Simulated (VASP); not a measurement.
Wanted: the native input for a VASP 6.6.1 run.

| Item | Value |
| --- | --- |
| Task | relaxation of cell and atoms |
| Functional | PBE |
| Potentials or basis | VASP PAW PBE potentials, release 64 (Tm_3, I), 4f in core |
| Cutoff | 500 eV |
| k mesh | 4 × 4 × 4 |
| Occupations | gaussian, width 0.2 eV |
| Spin | no spin polarisation |
| Dipole correction | no |
| Further INCAR settings | ALGO = Normal; EDIFF = 1e-07; IBRION = 2; EDIFFG = -0.08; NSW = 36; ISIF = 3 |

The structure of TmI4 lies in POSCAR:

```
TmI4
1.0
   -4.1959353600      4.1959353600      2.5935089600
    4.1959353600     -4.1959353600      2.5935089600
    4.1959353600      4.1959353600     -2.5935089600
Tm I
1 4
Direct
    0.0000000000      0.0000000000      0.0000000000
    0.2001491300      0.3988251000      0.5989742300
    0.7998508700      0.6011749000      0.4010257700
    0.3988251000      0.7998508700      0.1986759800
    0.6011749000      0.2001491300      0.8013240200
```

The cell was generated, and may not be a known phase.

The input as run:

INCAR

```
ALGO     = Normal         # electronic algorithm
EDIFF    = 1E-7           # SCF threshold, eV
EDIFFG   = -0.08          # ionic threshold
ENCUT    = 500            # plane-wave cutoff, eV
GGA      = PE             # functional
GGA_COMPAT= False        
IBRION   = 2              # ionic algorithm
ISIF     = 3              # what is computed and relaxed
ISMEAR   = 0              # smearing method
LASPH    = True           # aspherical terms in the spheres
LCHARG   = False          # write CHGCAR
LMAXMIX  = 6              # l up to which the mixer works
LREAL    = False          # projectors in reciprocal space
LWAVE    = False          # write WAVECAR
NELM     = 200            # most SCF steps
NELMIN   = 4            
NSW      = 36             # ionic steps
PREC     = Accurate       # precision mode
SIGMA    = 0.2            # smearing width, eV
```

KPOINTS

```
k-points
0
Gamma
  4 4 4
```

Potentials or basis: VASP PAW PBE potentials, release 64 (Tm_3, I), 4f in core.

Run with:

```console
$ cat potpaw_PBE.64/Tm_3/POTCAR potpaw_PBE.64/I/POTCAR > POTCAR
$ mpirun -np 1 vasp_std > vasp.out
```

It gave:

The relaxed volume is 48.94 Å³/atom and the relaxed cell is a = 8.298 Å, b = 8.298 Å, c = 8.298 Å, α = 92.92°, β = 92.92°, γ = 153.92°. The space group after relaxing (to 0.1 Å) is I4/m (No. 87) and the energy gained by relaxing is 509.2 meV/atom. The ionic steps are 14 and the pressure after relaxing is 0.0 GPa. The largest force after relaxing is 0.072 eV/Å and the band gap on the k mesh is zero (an odd number of electrons rules out a gap without spin polarisation).

Caveat: the volume moved by over 15 % at a fixed basis, so the end points are rough; spin-orbit coupling is left out, which moves the levels of the heavy elements; this functional lacks dispersion, which binds layers or chains, so the pressure and a relaxed spacing across them are unreliable; the 4f electrons are frozen in the core, so they carry no moment and show no levels; an odd number of electrons without spin polarisation forces a metal; a magnetic or distorted state may lie lower; the run has no spin polarisation; the relaxation stopped at a loose force limit of 0.08 eV/Å, so its end isn't a converged minimum.

Run time: 8.6 min on 1 thread of AMD EPYC 9R45 96-Core Processor (Zen 5) (shared host), peak memory 0.33 GiB.
